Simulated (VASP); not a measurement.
# NbH (I4/mmm) in VASP: a series of runs

The runs below take NbH through single point, with LDA, r2SCAN.

Everything below comes from runs of VASP 6.6.1. Logs are shortened: lines on timing, memory, paths and dates and some standing lists are left out, and cuts for length are marked.

## Step 1: The cell of the first run

Symmetry: I4/mmm, No. 139, tetragonal system. Conventional cell: a = 3.214 Å, b = 3.214 Å, c = 3.969 Å, α = 90.00°, β = 90.00°, γ = 90.00°. Nb (site symmetry 4/mmm) has 6 H at 1.98 to 2.27 Å within 2.6 Å. Within 2.6 Å of H (site symmetry 4/mmm) lie 6 Nb at 1.98 to 2.27 Å.

## Step 2: Single point, LDA

Input file INCAR:

```
ALGO = Normal
EDIFF = 1E-6
ENCUT = 520
ISIF = 2
ISMEAR = 0
LASPH = True
LCHARG = False
LREAL = False
LWAVE = False
NBANDS = 14
NELM = 100
PREC = Accurate
SIGMA = 0.05
```

Input file KPOINTS:

```
k-points
0
Gamma
  14 14 14
```

Input file POSCAR:

```
NbH
1.0
   -1.6069640000      1.6069640000      1.9843010000
    1.6069640000     -1.6069640000      1.9843010000
    1.6069640000      1.6069640000     -1.9843010000
Nb H
1 1
Direct
    0.0000000000      0.0000000000      0.0000000000
    0.5000000000      0.5000000000      0.0000000000
```

Potentials or basis: VASP PAW LDA potentials, release 64 (Nb_sv, H).

Command:

```console
cat potpaw_LDA.64/Nb_sv/POTCAR potpaw_LDA.64/H/POTCAR > POTCAR
mpirun -np 1 vasp_std > vasp.out
```

OUTCAR:

```text
EDIFF = 1E-6
   ENCUT = 520
   ISIF = 2
   ISMEAR = 0
   LASPH = True
   LREAL = False
   NELM = 100
   PREC = Accurate

 ion  position               nearest neighbor table
   1  0.000  0.000  0.000-
   2  0.500  0.500  0.000-

  LATTYP: Found a body centered tetragonal cell.
 ALAT       =     3.2139280000
 C/A-ratio  =     1.2348135988

  Lattice vectors:

 A1 = (  -1.6069640000,   1.6069640000,   1.9843010000)
 A2 = (   1.6069640000,  -1.6069640000,   1.9843010000)
 A3 = (   1.6069640000,   1.6069640000,  -1.9843010000)

Analysis of symmetry for initial positions (statically):
=====================================================================
 Subroutine PRICEL returns:
 Original cell was already a primitive cell.

 Routine SETGRP: Setting up the symmetry group for a
 body centered tetragonal supercell.

 Subroutine GETGRP returns: Found 16 space group operations
 (whereof 16 operations were pure point group operations)
 out of a pool of 16 trial point group operations.

The static configuration has the point symmetry D_4h.

Analysis of symmetry for dynamics (positions and initial velocities):
=====================================================================
 Subroutine PRICEL returns:
 Original cell was already a primitive cell.

 Routine SETGRP: Setting up the symmetry group for a
 body centered tetragonal supercell.

 Subroutine GETGRP returns: Found 16 space group operations
 (whereof 16 operations were pure point group operations)
 out of a pool of 16 trial point group operations.

The dynamic configuration has the point symmetry D_4h.

 Subroutine INISYM returns: Found 16 space group operations
 (whereof 16 operations are pure point group operations),
 and found     1 'primitive' translations

----------------------------------------------------------------------------------------

                                     Primitive cell

  volume of cell :      20.4965

  direct lattice vectors                    reciprocal lattice vectors
    -1.606964000  1.606964000  1.984301000     0.000000000  0.311145738  0.251977901
     1.606964000 -1.606964000  1.984301000     0.311145738  0.000000000  0.251977901
     1.606964000  1.606964000 -1.984301000     0.311145738  0.311145738  0.000000000

  length of vectors
     3.016971504  3.016971504  3.016971504     0.400380485  0.400380485  0.440026523

[... 87 lines left out ...]
   ISYM   =      2    0-nonsym 1-usesym 2-fastsym
   POTIM  = 0.5000    time-step for ionic-motion
   TEBEG  =    0.0;   TEEND  =   0.0 temperature during run
   PSTRESS=    0.0 pullay stress
   NELECT =      14.0000    total number of electrons
   NUPDOWN=      -1.0000    fix difference up-down
   EMIN   =  10.00;   EMAX   =-10.00  energy-range for DOS
   EFERMI =   0.00;   METHOD = LEGACY
   ISMEAR =     0;   SIGMA  =   0.05  broadening in eV -4-tet -1-fermi 0-gaus
   EFERMI_NEDOS =   21; number of points for ismear=-14 and -15
   IALGO  =     38    algorithm
   IMIX   =      4    mixing-type and parameters
     AMIX     =   0.40;   BMIX     =  1.00
     AMIX_MAG =   1.60;   BMIX_MAG =  1.00
  volume/ion in A,a.u.               =      10.25        69.16
  Fermi-wavevector in a.u.,A,eV,Ry     =   1.441753  2.724518 28.281778  2.078652
  Thomas-Fermi vector in A             =   2.560350
   LORBIT       =      0    0 simple, 1 ext, 2 COOP (PROOUT), +10 PAW based schemes
   GGA     = CA    functional components
   LHFCALC =     F    Hartree Fock is set to
   AEXX    =    0.0000 exact exchange contribution
   IVDW    =     0    specifies the selected vdW correction
   LEPSILON=     F    determine dielectric tensor
   LRPA    =     F    only Hartree local field effects (RPA)
 non-spin polarized calculation
 Gauss-broadening in eV      SIGMA  =   0.05
  energy-cutoff  :      520.00
  volume of cell :       20.50
 maximum number of plane-waves:       566
   NGX = 11   NGY = 11   NGZ = 11

 number of electron      13.9999999 magnetization

 Free energy of the ion-electron system (eV)
  ---------------------------------------------------
  ext. energy  EPLUGINS =         0.00000000
  ---------------------------------------------------
  free energy    TOTEN  =       -15.12027746 eV

  energy without entropy =      -15.11813664  energy(sigma->0) =      -15.11920705

 E-fermi :  10.8346     XC(G=0): -12.6067

 val. band max:       10.8326463064   @ k =  -0.0714   0.2857   0.0714
 cond. band min:      10.8392413585   @ k =  -0.2143   0.4286   0.1429
 fundamental gap:      0.0065950521
 Fermi energy:        10.8345854823

 k-point     1 :       0.0000    0.0000    0.0000
  band No.  band energies     occupation
      1     -43.9845      2.00000
      2     -19.7408      2.00000
      3     -19.6881      2.00000
      4     -19.6881      2.00000
      5       1.3016      2.00000
      6      10.1310      2.00000
      7      10.1310      2.00000
      8      11.4773      0.00000
      9      11.7296      0.00000
     10      12.6225      0.00000
     11      20.8320      0.00000
     12      22.2682      0.00000
     13      23.2181      0.00000
     14      23.2181      0.00000
[... 377 lines left out ...]
      1     -43.8562      2.00000
      2     -20.4908      2.00000
      3     -19.9475      2.00000
      4     -19.7702      2.00000
      5       4.5082      2.00000
      6       8.2134      2.00000
      7       9.3081      2.00000
      8      11.1699      0.00000
      9      12.6762      0.00000
     10      14.3862      0.00000
     11      17.3699      0.00000
     12      23.0343      0.00000
     13      25.2283      0.00000
     14      26.9675      0.00000

 [... further k-points ...]

------------------------ aborting loop because EDIFF is reached ----------------------------------------

  FORCE on cell =-STRESS in cart. coord.  units (eV):
  Direction    XX          YY          ZZ          XY          YZ          ZX
  --------------------------------------------------------------------------------------
  -------------------------------------------------------------------------------------
  Total       -1.3758529     -1.3758529     -1.5526668      0.0000000      0.0000000      0.0000000
  in kB     -107.5480986   -107.5480986   -121.3693495      0.0000000      0.0000000      0.0000000
  external PRESSURE =    -112.1551822 kB  Pullay stress =       0.0000000 kB

 VOLUME and BASIS-vectors are now :
 -----------------------------------------------------------------------------
  energy-cutoff  :      520.00
  volume of cell :       20.50
      direct lattice vectors                 reciprocal lattice vectors
    -1.606964000  1.606964000  1.984301000     0.000000000  0.311145738  0.251977901
     1.606964000 -1.606964000  1.984301000     0.311145738  0.000000000  0.251977901
     1.606964000  1.606964000 -1.984301000     0.311145738  0.311145738  0.000000000

 POSITION                                       TOTAL-FORCE (eV/Angst)
 -----------------------------------------------------------------------------------
      0.00000      0.00000      0.00000         0.000000     -0.000000      0.000000
      0.00000      0.00000      1.98430        -0.000000      0.000000     -0.000000
 -----------------------------------------------------------------------------------
    total drift:                               -0.000000      0.000000     -0.000000

  FREE ENERGIE OF THE ION-ELECTRON SYSTEM (eV)
  ---------------------------------------------------
  free  energy   TOTEN  =       -15.1202774561 eV

  energy  without entropy=      -15.1181366405  energy(sigma->0) =      -15.11920705
```

It took 27 s on 1 thread of Intel Xeon Platinum 8488C (Sapphire Rapids), shared host; peak memory 0.18 GiB.

What came out:

- Free energy: -15.1203 eV
- Pressure: -11.2 GPa
- Band gap on the k mesh: zero (bands 7 and 8 overlap by 4.21 eV)

Caveat: the cell stands under tension.

## Step 3: Single point, r2SCAN

This run uses another cell than the first one, of 9.22 Å³/atom.

Input file POSCAR:

```
NbH
1.0
   -1.5515066834      1.5515066834      1.9158215514
    1.5515066834     -1.5515066834      1.9158215514
    1.5515066834      1.5515066834     -1.9158215514
Nb H
1 1
Direct
    0.0000000000      0.0000000000      0.0000000000
    0.5000000000      0.5000000000      0.0000000000
```

Input file INCAR.step1:

```
SYSTEM = NbH
PREC = Accurate ; ENCUT = 520
ISMEAR = 0 ; SIGMA = 0.05
LREAL = .FALSE. ; LASPH = .TRUE.
NELM = 100 ; NBANDS = 14
GGA = PE ; ALGO = Normal
EDIFF = 1E-4 ; LWAVE = .TRUE.
LCHARG = .FALSE.
```

Input file INCAR.step2:

```
SYSTEM = NbH
PREC = Accurate ; ENCUT = 520
EDIFF = 1E-7 ; ISMEAR = 0
SIGMA = 0.05 ; LREAL = .FALSE.
LASPH = .TRUE. ; NELM = 100
ALGO = Normal ; ISIF = 2
LWAVE = .FALSE. ; LCHARG = .FALSE.
METAGGA = R2SCAN ; LMIXTAU = .TRUE.
NBANDS = 14 ; ISTART = 1
```

Input file KPOINTS:

```
Automatic mesh
0
G
  14 14 14
  0 0 0
```

Potentials or basis: VASP PAW PBE potentials, release 64 (Nb_sv, H).

Command:

```console
cat potpaw_PBE.64/Nb_sv/POTCAR potpaw_PBE.64/H/POTCAR > POTCAR
cp INCAR.step1 INCAR
mpirun -np 1 vasp_std > vasp.out
cp INCAR.step2 INCAR
mpirun -np 1 vasp_std > vasp.out
```

It took 1.8 min on 1 thread of Intel Xeon Platinum 8488C (Sapphire Rapids), shared host; peak memory 0.19 GiB.

Results (log left out):

```yaml
Free_energy: -28.5425 eV
Pressure: 20.1 GPa
Band_gap_on_the_k_mesh: zero (bands 7 and 8 overlap by 5.10 eV)
```

Stress tensor (GPa, compression positive):
```
20.58  0.00  0.00
 0.00 20.58  0.00
 0.00  0.00 19.04
```

Levels at points of the mesh, in eV from the Fermi level:
| k point | band 3 | band 4 | band 5 | band 6 | band 7 | band 8 | band 9 | band 10 | band 11 | band 12 |
| --- | --- | --- | --- | --- | --- | --- | --- | --- | --- | --- |
| (0.00, 0.00, 0.00) | -31.59 | -31.59 | -10.79 | -1.02 | -1.02 | 0.71 | 1.13 | 2.33 | 11.13 | 11.76 |
| (0.50, 0.00, 0.00) | -31.89 | -31.67 | -5.47 | -5.18 | -1.98 | -0.03 | 3.79 | 4.95 | 7.89 | 10.33 |
| (0.50, 0.50, 0.00) | -32.17 | -31.83 | -9.39 | -4.13 | 1.59 | 3.81 | 4.32 | 5.55 | 9.25 | 9.57 |
| (0.50, 0.50, 0.50) | -32.29 | -32.29 | -9.48 | -4.53 | 4.33 | 4.44 | 4.96 | 4.96 | 8.64 | 8.64 |

Caveat: the cell stands under pressure; the PAW data sets were made with another functional, which shifts forces and pressure a little.

## Step 4: Single point, r2SCAN

Input file POSCAR:

```
NbH
1.0
   -1.6069640000      1.6069640000      1.9843010000
    1.6069640000     -1.6069640000      1.9843010000
    1.6069640000      1.6069640000     -1.9843010000
Nb H
1 1
Direct
    0.0000000000      0.0000000000      0.0000000000
    0.5000000000      0.5000000000      0.0000000000
```

Input file INCAR.step1:

```
PREC     = Accurate       # precision mode
ENCUT    = 520            # plane-wave cutoff, eV
ISMEAR   = 0              # smearing method
SIGMA    = 0.05           # smearing width, eV
LREAL    = F              # projectors in reciprocal space
LASPH    = T              # aspherical terms in the spheres
NELM     = 100            # most SCF steps
NBANDS   = 14             # bands
GGA      = PE             # functional
ALGO     = Normal         # electronic algorithm
EDIFF    = 1E-4           # SCF threshold, eV
LWAVE    = T              # write WAVECAR
LCHARG   = F              # write CHGCAR
```

Input file INCAR.step2:

```
PREC     = Accurate       # precision mode
ENCUT    = 520            # plane-wave cutoff, eV
EDIFF    = 1E-6           # SCF threshold, eV
ISMEAR   = 0              # smearing method
SIGMA    = 0.05           # smearing width, eV
LREAL    = F              # projectors in reciprocal space
LASPH    = T              # aspherical terms in the spheres
NELM     = 100            # most SCF steps
ALGO     = Normal         # electronic algorithm
ISIF     = 2              # what is computed and relaxed
LWAVE    = F              # write WAVECAR
LCHARG   = T              # write CHGCAR
METAGGA  = R2SCAN         # meta-GGA
LMIXTAU  = T            
LELF     = T              # ELF
LVHAR    = T            
NBANDS   = 14             # bands
ISTART   = 1
```

Input file KPOINTS:

```
regular mesh
0
Gamma
  14 14 14
```

Potentials or basis: VASP PAW PBE potentials, release 64 (Nb_sv, H).

Command:

```console
cat potpaw_PBE.64/Nb_sv/POTCAR potpaw_PBE.64/H/POTCAR > POTCAR
cp INCAR.step1 INCAR
mpirun -np 1 vasp_std > vasp.out
cp INCAR.step2 INCAR
mpirun -np 1 vasp_std > vasp.out
```

OUTCAR:

```text
PREC = Accurate
   ENCUT = 520
   EDIFF = 1E-6
   ISMEAR = 0
   LREAL = F
   LASPH = T
   NELM = 100
   ISIF = 2
   METAGGA = R2SCAN
   ISTART = 1

 ion  position               nearest neighbor table
   1  0.000  0.000  0.000-
   2  0.500  0.500  0.000-

  LATTYP: Found a body centered tetragonal cell.
 ALAT       =     3.2139280000
 C/A-ratio  =     1.2348135988

  Lattice vectors:

 A1 = (  -1.6069640000,   1.6069640000,   1.9843010000)
 A2 = (   1.6069640000,  -1.6069640000,   1.9843010000)
 A3 = (   1.6069640000,   1.6069640000,  -1.9843010000)

Analysis of symmetry for initial positions (statically):
=====================================================================
 Subroutine PRICEL returns:
 Original cell was already a primitive cell.

 Routine SETGRP: Setting up the symmetry group for a
 body centered tetragonal supercell.

 Subroutine GETGRP returns: Found 16 space group operations
[... 172 lines left out ...]
 k-point     1 :       0.0000    0.0000    0.0000
  band No.  band energies     occupation
      1     -45.9508      2.00000
      2     -20.7811      2.00000
      3     -20.7577      2.00000
      4     -20.7577      2.00000
      5       0.8676      2.00000
      6      10.2565      2.00000
      7      10.2566      2.00000
      8      11.8285      0.00000
      9      12.1527      0.00000
     10      13.2174      0.00000
     11      21.2903      0.00000
     12      22.7875      0.00000
     13      24.0493      0.00000
     14      24.0493      0.00000
[... 377 lines left out ...]
      1     -45.8139      2.00000
      2     -21.5846      2.00000
      3     -21.0280      2.00000
      4     -20.8293      2.00000
      5       4.1769      2.00000
      6       8.2265      2.00000
      7       9.4352      2.00000
      8      11.6478      0.00000
      9      13.0597      0.00000
     10      14.8023      0.00000
     11      17.8165      0.00000
     12      23.7424      0.00000
     13      26.1778      0.00000
     14      27.8976      0.00000

 [... further k-points ...]

------------------------ aborting loop because EDIFF is reached ----------------------------------------

  FORCE on cell =-STRESS in cart. coord.  units (eV):
  Direction    XX          YY          ZZ          XY          YZ          ZX
  --------------------------------------------------------------------------------------
  -------------------------------------------------------------------------------------
  Total       -0.3349187     -0.3349187     -0.7455799      0.0000000      0.0000000      0.0000000
  in kB      -26.1800313    -26.1800313    -58.2807259      0.0000000      0.0000000      0.0000000
  external PRESSURE =     -36.8802628 kB  Pullay stress =       0.0000000 kB

 VOLUME and BASIS-vectors are now :
 -----------------------------------------------------------------------------
  energy-cutoff  :      520.00
  volume of cell :       20.50
      direct lattice vectors                 reciprocal lattice vectors
    -1.606964000  1.606964000  1.984301000     0.000000000  0.311145738  0.251977901
     1.606964000 -1.606964000  1.984301000     0.311145738  0.000000000  0.251977901
     1.606964000  1.606964000 -1.984301000     0.311145738  0.311145738  0.000000000

 POSITION                                       TOTAL-FORCE (eV/Angst)
 -----------------------------------------------------------------------------------
      0.00000      0.00000      0.00000         0.000000      0.000000      0.000000
      0.00000      0.00000      1.98430        -0.000000     -0.000000     -0.000000
 -----------------------------------------------------------------------------------
    total drift:                               -0.000000      0.000000     -0.000000

  FREE ENERGIE OF THE ION-ELECTRON SYSTEM (eV)
  ---------------------------------------------------
  free  energy   TOTEN  =       -28.6372050555 eV

  energy  without entropy=      -28.6357904777  energy(sigma->0) =      -28.63649777
```

Wall time 1.8 min (1 thread of Intel Xeon Platinum 8488C (Sapphire Rapids), shared host); peak memory 0.2 GiB.

What came out:

- Free energy: -28.6372 eV
- Pressure: -3.7 GPa
- Band gap on the k mesh: zero (bands 7 and 8 overlap by 4.30 eV)

Levels at points of the mesh, in eV from the Fermi level:
```
           k point  band 5  band 6  band 7  band 8  band 9  band 10
(0.00, 0.00, 0.00)  -10.26   -0.87   -0.87    0.70    1.03     2.09
(0.50, 0.00, 0.00)   -5.39   -4.70   -1.69    0.05    3.33     4.30
(0.50, 0.50, 0.00)   -8.58   -3.60    1.11    3.35    3.77     4.80
(0.50, 0.50, 0.50)   -8.57   -3.91    3.64    3.88    4.30     4.30
```

Caveat: the cell stands under tension; the PAW data sets were made with another functional, which shifts forces and pressure a little.

## Step 5: Single point, r2SCAN

POSCAR is that of step 4.

Input file INCAR.step1:

```
SYSTEM = NbH
PREC = Accurate
ENCUT = 520
ISMEAR = 0
SIGMA = 0.05
LREAL = .FALSE.
LASPH = .TRUE.
NELM = 60
NBANDS = 14
GGA = PE
ALGO = Normal
EDIFF = 1E-4
LWAVE = .TRUE.
LCHARG = .FALSE.
```

Input file INCAR.step2:

```
SYSTEM = NbH
PREC = Accurate
ENCUT = 520
EDIFF = 1E-6
ISMEAR = 0
SIGMA = 0.05
LREAL = .FALSE.
LASPH = .TRUE.
NELM = 60
ALGO = Normal
ISIF = 2
LWAVE = .FALSE.
LCHARG = .FALSE.
METAGGA = R2SCAN
LMIXTAU = .TRUE.
NBANDS = 14
ISTART = 1
```

Input file KPOINTS:

```
regular mesh
0
G
  14 14 14
  0 0 0
```

Command:

```console
cat potpaw_PBE.64/Nb_sv/POTCAR potpaw_PBE.64/H/POTCAR > POTCAR
cp INCAR.step1 INCAR
mpirun -np 1 vasp_std > vasp.out
cp INCAR.step2 INCAR
mpirun -np 1 vasp_std > vasp.out
```

Wall time 1.9 min (1 thread of Intel Xeon Platinum 8488C (Sapphire Rapids), shared host); peak memory 0.2 GiB.

It converged, with:

```yaml
Free_energy: -28.6372 eV
Pressure: -3.7 GPa
Band_gap_on_the_k_mesh: zero (bands 7 and 8 overlap by 4.30 eV)
```

Stress tensor (GPa, compression positive):
```
-2.62  0.00  0.00
 0.00 -2.62  0.00
 0.00  0.00 -5.83
```

Levels at points of the mesh, in eV from the Fermi level:
```tsv
k point	band 5	band 6	band 7	band 8	band 9	band 10
(0.00, 0.00, 0.00)	-10.26	-0.87	-0.87	0.70	1.03	2.09
(0.50, 0.00, 0.00)	-5.39	-4.70	-1.69	0.05	3.33	4.30
(0.50, 0.50, 0.00)	-8.58	-3.60	1.11	3.35	3.77	4.80
(0.50, 0.50, 0.50)	-8.57	-3.91	3.64	3.88	4.30	4.30
```

Caveat: the cell stands under tension; the PAW data sets were made with another functional, which shifts forces and pressure a little.

## Step 6: The runs side by side

```csv
level,potentials or basis,cell,gap on the mesh (eV),pressure (GPa)
LDA,"VASP PAW LDA potentials, release 64 (Nb_sv, H)","a = 3.017 Å, angles 115.6, 115.6, 97.7°, 2 atoms",none,-11.2
r2SCAN,"VASP PAW PBE potentials, release 64 (Nb_sv, H)","a = 2.913 Å, angles 115.6, 115.6, 97.7°, 2 atoms",none,20.1
r2SCAN,"VASP PAW PBE potentials, release 64 (Nb_sv, H)","a = 3.017 Å, angles 115.6, 115.6, 97.7°, 2 atoms",none,-3.7
```

Alike in all rows: task single point; no spin polarisation; k mesh 14 × 14 × 14; cutoff (eV) 520; smearing gaussian 0.05 eV.

Caveats: the cell stands under tension (at least some runs); the PAW data sets were made with another functional, which shifts forces and pressure a little (at least some runs); the cell stands under pressure (at least some runs).

Absolute energies hang on the potentials; compare differences alone.

The gap in the log of VASP goes by the Fermi energy; the results here count the filled bands.